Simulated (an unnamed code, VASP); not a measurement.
# One calculation of Ba2Cd, two programs

```
Ba Cd
1.0
    -2.13600    2.13600    7.44800
     2.13600   -2.13600    7.44800
     2.13600    2.13600   -7.44800
Ba Cd
2 1
Direct
  0.37000 0.37000 0.00000
  0.63000 0.63000 0.00000
  0.00000 0.00000 0.00000
```

Change from the starting cell: zz strain of -2 %.

Alike in both runs: task single point; functional PBEsol; k mesh 14 × 14 × 14; occupations fermi-dirac, width 0.05 eV; no spin polarisation.

|  | VASP | unnamed code |
| --- | --- | --- |
| version | VASP 6.6.1 | unnamed code |
| potentials or method | VASP PAW PBE potentials, release 64 (Ba_sv, Cd), cutoff 520 eV | all-electron LAPW, scalar-relativistic |

```csv
,VASP,unnamed code,unnamed code less VASP
pressure (GPa),-0.4,-0.6,-0.18
"traceless stress, the component that is largest in VASP (GPa)",0.26,0.26,0.000
rms of the force components (eV/Å),0.038,0.020,-0.0172
```

VASP's potentials were made for PBE, not for PBEsol. Atom by atom the forces differ by 0.017 eV/Å (rms over components). The unnamed code ran all-electron here, and VASP with PAW potentials.

Spin-orbit coupling is off throughout.

Run times:

|  | VASP | unnamed code |
| --- | --- | --- |
| wall time | not given | 228 s |
| run on | 1 core | 1 thread |
| processor | Intel Xeon 8259CL | Arm Neoverse V1 |
| launch command | `mpirun -np 1 vasp_std > vasp.out` | `dft run input.yaml --threads 1 --pin off --max-ram 4096MiB --backend cpu --events-out ev --progress --plain --runs-dir out` |

Each run was timed once on a host shared with other jobs, which can slow it. A time includes anything else that the run computed. The unnamed code was a development build. These times show the scale of the cost.
